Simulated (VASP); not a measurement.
Wanted: the native input for a VASP 6.6.1 run.

- Task: single point
- Functional: PBE
- Dispersion: D3(BJ)
- Potentials or basis: VASP PAW PBE potentials, release 64 (P, N)
- Cutoff: 600 eV
- k mesh: 6 × 6 × 4
- Occupations: gaussian, width 0.1 eV
- Spin: no spin polarisation
- Dipole correction: no
- Further INCAR settings: ALGO = Normal; EDIFF = 1e-06; NBANDS = 12

The structure of PN lies in POSCAR:

```
PN
1.0
    1.3656688175     -3.1245424388      0.0000000000
    1.3656688175      3.1245424388      0.0000000000
    0.0000000000      0.0000000000      2.7042460370
P N
1 1
Direct
    0.0000000000      0.0000000000      0.0000000000
    0.5000000000      0.5000000000      0.5000000000
```

The cell was generated, and may not be a known phase.

These files were run (other wordings do the same):

INCAR

```
ALGO     = Normal         # electronic algorithm
EDIFF    = 1E-6           # SCF threshold, eV
ENCUT    = 600            # plane-wave cutoff, eV
GGA      = PE             # functional
GGA_COMPAT= False        
ISIF     = 2              # what is computed and relaxed
ISMEAR   = 0              # smearing method
IVDW     = 12             # dispersion correction
LASPH    = True           # aspherical terms in the spheres
LCHARG   = False          # write CHGCAR
LREAL    = False          # projectors in reciprocal space
LWAVE    = False          # write WAVECAR
NBANDS   = 12             # bands
NELM     = 120            # most SCF steps
PREC     = Accurate       # precision mode
SIGMA    = 0.1            # smearing width, eV
```

KPOINTS

```
k-points
0
Gamma
  6 6 4
```

Potentials or basis: VASP PAW PBE potentials, release 64 (P, N).

Run with:

```console
$ cat potpaw_PBE.64/P/POTCAR potpaw_PBE.64/N/POTCAR > POTCAR
$ mpirun -np 1 vasp_std > vasp.out
```

It gave:

- Pressure: -0.5 GPa
- Band gap on the k mesh: zero (bands 5 and 6 overlap by 2.88 eV)
- Dispersion energy per atom: -0.284 eV

Caveat: the k points lie up to 0.58 Å⁻¹ apart, too coarse for converged energies and pressures of a metal.

Wall time 9.7 s on 1 thread of Intel(R) Xeon(R) Processor (Emerald Rapids), on a shared host, peak memory 0.15 GiB.
